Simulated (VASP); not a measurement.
# BAs (I-4m2) in VASP: G0W0 quasiparticle levels with PBE

Aim: the G0W0 quasiparticle levels of BAs with PBE.

Program: VASP 6.6.1. These are calculated values, not measurements. Logs are shortened: lines on timing, memory, paths and dates and some standing lists are left out, and cuts for length are marked.

### Step 1. The cell of the first run

It takes space group I-4m2 (No. 119, tetragonal). Conventional cell: a = 3.450 Å, b = 3.450 Å, c = 4.740 Å, α = 90.00°, β = 90.00°, γ = 90.00°. B (site symmetry -4m2) has 4 As at 2.09 Å within 2.8 Å. Within 2.8 Å of As (site symmetry -4m2) lie 4 B at 2.09 Å.

### Step 2. G0W0 quasiparticle levels, PBE

Contents of POSCAR:

```
BAs
1.0
    0.0000000000      2.4397049562      2.3697994758
    2.4397049562      0.0000000000      2.3697994758
    2.4397049562      2.4397049562      0.0000000000
B As
1 1
Direct
    0.0000000000      0.0000000000      0.0000000000
    0.2500000000      0.2500000000      0.2500000000
```

Contents of INCAR.step1:

```
SYSTEM = BAs
  ALGO = Normal
  EDIFF = 1E-8
  ENCUT = 500
  GGA = PE
  ISMEAR = 0
  LASPH = .True.
  LCHARG = .False.
  LREAL = .False.
  LWAVE = .True.
  NELM = 60
  PREC = Accurate
  SIGMA = 0.01
```

Contents of INCAR.step2:

```
SYSTEM = BAs
  ALGO = Exact
  EDIFF = 1E-8
  ENCUT = 500
  GGA = PE
  ISMEAR = 0
  ISTART = 1
  LASPH = .True.
  LCHARG = .False.
  LOPTICS = .True.
  LREAL = .False.
  LWAVE = .True.
  NBANDS = 121
  NELM = 1
  PREC = Accurate
  SIGMA = 0.01
```

Contents of INCAR.step3:

```
SYSTEM = BAs
  ALGO = EVGW0
  EDIFF = 1E-8
  ENCUT = 500
  ENCUTGW = 150.0
  GGA = PE
  ISMEAR = 0
  ISTART = 1
  LASPH = .True.
  LCHARG = .False.
  LREAL = .False.
  LWAVE = .False.
  NBANDS = 121
  NBANDSGW = 12
  NELMGW = 1
  NOMEGA = 96
  OMEGAMAX = 30
  PREC = Accurate
  PRECFOCK = Fast
  SIGMA = 0.01
```

Contents of KPOINTS:

```
k-points
0
Gamma
  6 6 6
  0 0 0
```

Potentials or basis: VASP PAW PBE potentials, release 64 (B_GW, As_GW).

On the command line:

```sh
cat potpaw_PBE.64/B_GW/POTCAR potpaw_PBE.64/As_GW/POTCAR > POTCAR
cp INCAR.step1 INCAR
mpirun -np 1 vasp_std > vasp.out
cp INCAR.step2 INCAR
mpirun -np 1 vasp_std > vasp.out
cp INCAR.step3 INCAR
mpirun -np 1 vasp_std > vasp.out
```

OUTCAR:

```text
SYSTEM = BAs
   EDIFF = 1E-8
   ENCUT = 500
   ENCUTGW = 150.0
   GGA = PE
   ISMEAR = 0
   ISTART = 1
   LASPH = .True.
   LREAL = .False.
   NELMGW = 1
   PREC = Accurate
   PRECFOCK = Fast

 ion  position               nearest neighbor table
   1  0.000  0.000  0.000-   2 2.09   2 2.09   2 2.09   2 2.09
   2  0.250  0.250  0.250-   1 2.09   1 2.09   1 2.09   1 2.09

  LATTYP: Found a body centered tetragonal cell.
 ALAT       =     3.4502638372
 C/A-ratio  =     1.3736917451

  Lattice vectors:

 A1 = (   0.0000000000,  -2.4397049562,  -2.3697994758)
 A2 = (   0.0000000000,   2.4397049562,  -2.3697994758)
 A3 = (   2.4397049562,   0.0000000000,   2.3697994758)

Analysis of symmetry for initial positions (statically):
=====================================================================
 Subroutine PRICEL returns:
 Original cell was already a primitive cell.

 Routine SETGRP: Setting up the symmetry group for a
 body centered tetragonal supercell.

 Subroutine GETGRP returns: Found  8 space group operations
 (whereof  8 operations were pure point group operations)
 out of a pool of 16 trial point group operations.

The static configuration has the point symmetry D_2d.

Analysis of symmetry for dynamics (positions and initial velocities):
=====================================================================
 Subroutine PRICEL returns:
 Original cell was already a primitive cell.

 Routine SETGRP: Setting up the symmetry group for a
 body centered tetragonal supercell.

 Subroutine GETGRP returns: Found  8 space group operations
 (whereof  8 operations were pure point group operations)
 out of a pool of 16 trial point group operations.

The dynamic configuration has the point symmetry D_2d.

 Subroutine INISYM returns: Found  8 space group operations
 (whereof  8 operations are pure point group operations),
 and found     1 'primitive' translations

----------------------------------------------------------------------------------------

                                     Primitive cell

  volume of cell :      28.2109

  direct lattice vectors                    reciprocal lattice vectors
     0.000000000  2.439704956  2.369799476    -0.204942814  0.204942814  0.210988316
     2.439704956  0.000000000  2.369799476     0.204942814 -0.204942814  0.210988316
     2.439704956  2.439704956  0.000000000     0.204942814  0.204942814 -0.210988316

  length of vectors
     3.401192413  3.401192413  3.450263837     0.358495723  0.358495723  0.358495723

  position of ions in fractional coordinates (direct lattice)
     0.000000000  0.000000000  0.000000000
     0.250000000  0.250000000  0.250000000

  ion indices of the primitive-cell ions
   primitive index   ion index
                 1           1
                 2           2

----------------------------------------------------------------------------------------

 KPOINTS: k-points

Automatic generation of k-mesh.
 Grid dimensions read from file:
 generate k-points for:    6    6    6

 Generating k-lattice:

  Cartesian coordinates                     Fractional coordinates (reciprocal lattice)
    -0.034157136  0.034157136  0.035164719     0.166666667  0.000000000  0.000000000
     0.034157136 -0.034157136  0.035164719     0.000000000  0.166666667  0.000000000
     0.034157136  0.034157136 -0.035164719     0.000000000  0.000000000  0.166666667

  Length of vectors
     0.059749287  0.059749287  0.059749287

  Shift w.r.t. Gamma in fractional coordinates (k-lattice)
     0.000000000  0.000000000  0.000000000

 Subroutine IBZKPT returns following result:
 ===========================================

 Found     30 irreducible k-points:

 Following reciprocal coordinates:
            Coordinates               Weight
  0.000000  0.000000  0.000000      1.000000
  0.166667  0.000000  0.000000      8.000000
  0.333333 -0.000000  0.000000      8.000000
  0.500000 -0.000000  0.000000      4.000000
  0.166667  0.166667  0.000000      2.000000
  0.333333  0.166667  0.000000      8.000000
[... 16 lines left out ...]
  0.333333  0.000000  0.333333      4.000000
  0.500000  0.000000  0.333333     16.000000
 [... further k-points ...]
   k-points           NKPTS =     30   k-points in BZ     NKDIM =    216   number of bands    NBANDS=    121
   number of dos      NEDOS =    301   number of ions     NIONS =      2
   total plane-waves  NPLWV =  21952
   dimension x,y,z NGX =    28 NGY =   28 NGZ =   28
   dimension x,y,z NGXF=    56 NGYF=   56 NGZF=   56
   ions per type =               1   1
   NGX,Y,Z   is equivalent  to a cutoff of  13.69, 13.69, 13.49 a.u.
   NGXF,Y,Z  is equivalent  to a cutoff of  27.37, 27.37, 26.98 a.u.
 SYSTEM =  BAs
   PREC   = accura    normal or accurate (medium, high low for compatibility)
   ISTART =      1    job   : 0-new  1-cont  2-samecut
   ICHARG =      0    charge: 1-file 2-atom 10-const
   ISPIN  =      1    spin polarized calculation?
   LNONCOLLINEAR =      F non collinear calculations
   LSORBIT =      F    spin-orbit coupling
   LASPH  =      T    aspherical Exc in radial PAW
   ENCUT  =  500.0 eV  36.75 Ry    6.06 a.u.   6.20  6.20  6.29*2*pi/ulx,y,z
   NELM   =     60;   NELMIN=  2; NELMDL=  0     # of ELM steps
   EDIFF  = 0.1E-07   stopping-criterion for ELM
   LREAL  =      F    real-space projection
   EDIFFG = 0.1E-06   stopping-criterion for IOM
   NSW    =      0    number of steps for IOM
   IBRION =     -1    ionic relax: 0-MD 1-quasi-New 2-CG
   NFREE  =      0    steps in history (QN), initial steepest desc. (CG)
   ISIF   =      0    stress and relaxation
   ISYM   =      3    0-nonsym 1-usesym 2-fastsym
   POTIM  = 0.5000    time-step for ionic-motion
   TEBEG  =    0.0;   TEEND  =   0.0 temperature during run
   PSTRESS=    0.0 pullay stress
   NELECT =       8.0000    total number of electrons
   NUPDOWN=      -1.0000    fix difference up-down
   EMIN   =  10.00;   EMAX   =-10.00  energy-range for DOS
   EFERMI =   0.00;   METHOD = LEGACY
   ISMEAR =     0;   SIGMA  =   0.01  broadening in eV -4-tet -1-fermi 0-gaus
   EFERMI_NEDOS =   21; number of points for ismear=-14 and -15
   IALGO  =     38    algorithm
   IMIX   =      4    mixing-type and parameters
     AMIX     =   0.40;   BMIX     =  1.00
     AMIX_MAG =   1.60;   BMIX_MAG =  1.00
  volume/ion in A,a.u.               =      14.11        95.19
  Fermi-wavevector in a.u.,A,eV,Ry     =   1.075555  2.032505 15.739482  1.156819
  Thomas-Fermi vector in A             =   2.211415
   LORBIT       =      0    0 simple, 1 ext, 2 COOP (PROOUT), +10 PAW based schemes
   GGA     = PE    functional components
   LHFCALC =     T    Hartree Fock is set to
   PRECFOCK=fast      Normal, Fast or Accurate (Low or Medium for compatibility)
   ENCUT4O =  -1.0   cutoff for four orbital integrals eV
   NKREDX  =     1    reduce k-point grid by
   NKREDY  =     1    reduce k-point grid by
   NKREDZ  =     1    reduce k-point grid by
   AEXX    =    1.0000 exact exchange contribution
   HFSCREEN=    0.0000 screening length (either q_TF or 0.3 A-1)
   HFSCREENC=   0.0000 screening length for correlation (either q_TF or 0.3 A-1)
   ENCUTFOCK=  -1.0 apply spherical cutoff to Coloumb kernel
   IVDW    =     0    specifies the selected vdW correction
   LEPSILON=     F    determine dielectric tensor
   LRPA    =     F    only Hartree local field effects (RPA)
   LRPAFORCE           =     F    calculate RPA forces
   ENCUTGW             = 150.0    cutoff for response function in eV
   ENCUTGWSOFT         = 120.0    soft cutoff for Coulomb kernel in GW response function in eV
   ENCUTLF             =  -1.0    cutoff for local field effects
   NELMGW              =     1    number of iterations in solving QP/BSE equation
   NELMHF              =     1    number of iterations in the inner HF iteration
   NKREDLFX            =     1    NKREDLFY  =   1   NKREDLFZ  =   1
 non-spin polarized calculation
 Gauss-broadening in eV      SIGMA  =   0.01
  energy-cutoff  :      500.00
  volume of cell :       28.21
 maximum number of plane-waves:       740
 NGX is ok and might be reduce to    28
   NGX = 13   NGY = 13   NGZ = 13
 maximum number of plane-waves:       125

 QP shifts <psi_nk| G(iteration)W_0 |psi_nk>: iteration 1
 for sc-GW calculations column KS-energies equals QP-energies in previous step
 and V_xc(KS)=  KS-energies - (<T + V_ion + V_H > + <T+V_H+V_ion>^1  + <V_x>^1)

 k-point   1 :       0.0000    0.0000    0.0000
  band No.  KS-energies  QP-energies   sigma(KS)   V_xc(KS)     V^pw_x(r,r')   Z            occupation Imag(sigma)

      1      -9.3016     -10.0061     -12.6032     -11.5845     -19.4470       0.6916       2.0000       1.1932
      2       5.7041       5.1845     -13.1686     -12.5077     -13.9176       0.7861       2.0000       0.0379
      3       5.7041       5.1845     -13.1686     -12.5077     -13.9176       0.7861       2.0000       0.0379
      4       5.9710       5.4552     -13.1098     -12.4538     -13.7896       0.7864       2.0000       0.0362
      5       8.9038       9.2009     -10.9370     -11.3169      -6.7089       0.7819       0.0000      -0.0819
      6       9.0917       9.3811     -10.9216     -11.2911      -6.6555       0.7833       0.0000      -0.0823
      7       9.0917       9.3811     -10.9216     -11.2911      -6.6555       0.7833       0.0000      -0.0823
      8      10.0100      10.5493     -11.8572     -12.5666      -6.7827       0.7601       0.0000      -0.1103
      9      15.2021      15.1880      -8.8148      -8.7967      -3.0488       0.7788       0.0000      -0.2687
     10      18.2202      18.2531     -10.2365     -10.2788      -4.3628       0.7795       0.0000      -0.3415
     11      18.9410      18.9601     -10.2408     -10.2655      -4.2417       0.7740       0.0000      -0.3846
     12      19.7273      19.6586      -8.9581      -8.8693      -2.4826       0.7728       0.0000      -0.5384

 k-point   2 :       0.1667    0.0000    0.0000
  band No.  KS-energies  QP-energies   sigma(KS)   V_xc(KS)     V^pw_x(r,r')   Z            occupation Imag(sigma)
[... 353 lines left out ...]
      1      -5.8725      -6.4534     -12.8595     -12.0537     -18.3601       0.7209       2.0000       0.7338
      2      -1.8235      -2.5392     -12.9323     -11.9377     -16.9901       0.7196       2.0000       0.3104
      3       0.9905       0.3039     -12.1637     -11.2500     -14.5888       0.7514       2.0000       0.1130
      4       2.3498       1.7019     -12.6516     -11.8016     -14.6687       0.7622       2.0000       0.0796
      5       7.7610       7.8392     -10.0369     -10.1355      -5.8597       0.7937       0.0000      -0.0790
      6       9.7554       9.9256     -10.3138     -10.5320      -5.5708       0.7801       0.0000      -0.1007
      7      14.6582      14.9857     -11.2468     -11.6872      -4.9514       0.7436       0.0000      -0.2954
      8      15.2965      15.6534     -11.3967     -11.8792      -4.8668       0.7397       0.0000      -0.3426
      9      17.7002      17.9797     -11.0506     -11.4288      -3.9871       0.7390       0.0000      -0.4993
     10      21.1271      21.1708     -10.3974     -10.4547      -3.6515       0.7634       0.0000      -0.6540
     11      21.5445      21.7716     -10.9480     -11.2522      -3.7165       0.7464       0.0000      -0.7925
     12      24.3203      24.3507      -9.9185      -9.9585      -2.9680       0.7605       0.0000      -0.8621

 [... further k-points ...]
```

Wall time 18 min (1 thread of Intel Xeon 8259CL, shared host); peak memory 0.65 GiB.

What came out:

```yaml
Quasiparticle_gap: 1.48 eV
Least_direct_quasiparticle_gap: 3.75 eV
Band_gap_of_the_starting_levels_on_the_mesh: 0.88 eV
Least_direct_gap_of_the_starting_levels_on_the_mesh: 2.93 eV
```

Caveat: the k points lie up to 0.38 Å⁻¹ apart; bands, screening cutoff and mesh are small and nothing is extrapolated, so the quasiparticle values aren't converged.
